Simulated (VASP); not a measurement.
A run of VASP 6.6.1 is set up as follows.

INCAR

```
  PREC = Accurate
  ENCUT = 520
  EDIFF = 1E-8
  ISMEAR = 0
  SIGMA = 0.01
  LREAL = False
  LASPH = True
  NELM = 100
  ALGO = Normal
  ISIF = 2
  LWAVE = False
  LCHARG = False
  GGA = PE
  NBANDS = 50
  IBRION = 8
  NSW = 1
  LEPSILON = True
  KPAR = 2
```

File KPOINTS:

```
regular mesh
0
Gamma
  4 4 4
```

Contents of POSCAR:

```
Ba2CeHfO6
1.0
    0.0000000000      4.3421066171      4.3421066171
    4.3421066171      0.0000000000      4.3421066171
    4.3421066171      4.3421066171      0.0000000000
Ba Ce Hf O
2 1 1 6
Direct
    0.2500000000      0.2500000000      0.2500000000
    0.7500000000      0.7500000000      0.7500000000
    0.0000000000      0.0000000000      0.0000000000
    0.5000000000      0.5000000000      0.5000000000
    0.7415615116      0.2584384884      0.2584384884
    0.2584384884      0.7415615116      0.7415615116
    0.2584384884      0.7415615116      0.2584384884
    0.7415615116      0.2584384884      0.7415615116
    0.2584384884      0.2584384884      0.7415615116
    0.7415615116      0.7415615116      0.2584384884
```

Potentials or basis: VASP PAW PBE potentials, release 64 (Ba_sv, Ce, Hf_pv, O).

Run with:

```sh
$ cat potpaw_PBE.64/Ba_sv/POTCAR potpaw_PBE.64/Ce/POTCAR potpaw_PBE.64/Hf_pv/POTCAR potpaw_PBE.64/O/POTCAR > POTCAR
$ mpirun -np 2 vasp_std > vasp.out
```

(1) Estimate the electronic dielectric tensor (diagonal).

(2) Predict the Born charges (mean of the diagonal).

(3) Estimate the most unstable mode.

(4) Predict the highest phonon frequency at Γ, LO-TO splitting left out.

Results:

(1) 5.09.

(2) Ba +2.72; Ce +5.37; Hf +6.28; O -2.85 e.

(3) 109i cm⁻¹.

(4) 744 cm⁻¹.

Caveat: some modes are imaginary; the run has no spin polarisation.

Timing: the PBE phonon run behind this needed 91 min on 2 MPI ranks of Intel Xeon Platinum 8259CL (Skylake/Cascade Lake). The host was shared, so the time is rough.
